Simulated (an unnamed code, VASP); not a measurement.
**Two plane-wave programs on ZnO**

```
Zn O
1.0
     5.51757    0.00000    0.00000
     0.00000    5.51757    0.00000
     0.00000    0.00000    3.25878
Zn O
4 4
Direct
  0.18197 0.18197 0.50000
  0.81803 0.81803 0.50000
  0.68197 0.31803 0.00000
  0.31803 0.68197 0.00000
  0.81725 0.18275 0.50000
  0.18275 0.81725 0.50000
  0.68275 0.68275 0.00000
  0.31725 0.31725 0.00000
```

Alike in both runs: task relaxation of cell and atoms; functional PBE; k mesh 6 × 6 × 8; occupations gaussian, width 0.02 eV; no spin polarisation.

|  | VASP | unnamed code |
| --- | --- | --- |
| version | VASP 6.6.1 | unnamed code |
| potentials or method | VASP PAW PBE potentials, release 64 (Zn, O) | scalar-relativistic, plane waves, PAW |
| plane-wave cutoff (eV) | 600 | 420 |
| valence electrons in the cell | 72 | 72 |

|  | VASP | unnamed code | unnamed code less VASP |
| --- | --- | --- | --- |
| gap on the k mesh at the Fermi level, each at its own relaxed structure (eV) | 0.74 | 0.76 | +0.019 |
| relaxed volume (Å³/atom) | 12.97 | 12.89 | -0.079 |
| relaxed length of the cell vector where the two differ most in proportion (Å) | 3.287 | 3.279 | -0.0077 |

Time and hardware:

- unnamed code: 20 s of wall time on 4 threads of an Intel Xeon 6975P-C (Granite Rapids), started by `dft run input.yaml --threads 4 --pin off --max-ram 10240MiB --backend cpu --events-out ev --progress --plain --runs-dir out`.

Each time is that of a single run on a host shared with other jobs, which can slow it. The unnamed code's time covers its whole relaxation, of 8 steps. The unnamed code was a development build.
